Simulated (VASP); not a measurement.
PdPtSe2, 4 atoms in the cell. Symmetry: P4/mmm, No. 123, tetragonal system. Conventional cell: a = 3.303 Å, b = 3.303 Å, c = 6.276 Å, α = 90.00°, β = 90.00°, γ = 90.00°. Within 3.7 Å of Pd (site symmetry 4/mmm) lie 8 Se at 2.83 Å and 2 Pt at 3.14 Å and 4 Pd at 3.30 Å. Pt (site symmetry 4/mmm) has 8 Se at 2.80 Å and 2 Pd at 3.14 Å and 4 Pt at 3.30 Å within 3.7 Å. Within 3.7 Å of Se (site symmetry 4mm) lie 4 Pt at 2.80 Å and 4 Pd at 2.83 Å and 6 Se at 3.10 to 3.30 Å. The cell was generated, and may not be a known phase.

* Program: VASP 6.6.1
* Task: single point
* Functional: PBE
* Potentials or basis: VASP PAW PBE potentials, release 64 (Pd, Pt, Se)
* Cutoff: 500 eV
* k mesh: 4 × 4 × 2
* Occupations: gaussian, width 0.15 eV
* Spin: no spin polarisation
* Dipole correction: no
* Further INCAR settings: ALGO = Normal; EDIFF = 1e-06; NBANDS = 24

Potentials or basis: VASP PAW PBE potentials, release 64 (Pd, Pt, Se).

The run is started by

```sh
$ cat potpaw_PBE.64/Pd/POTCAR potpaw_PBE.64/Pt/POTCAR potpaw_PBE.64/Se/POTCAR > POTCAR
$ mpirun -np 1 vasp_std > vasp.out
```

Hardware: 1 thread of Intel Xeon 8259CL, with other jobs on the host.

**Question.** How long does it take, and how much memory?

**Answer.** Wall time 28 s on 1 thread of Intel Xeon 8259CL, with other jobs on the host, peak memory 0.18 GiB. Counts: scf iterations 13, k points 12.
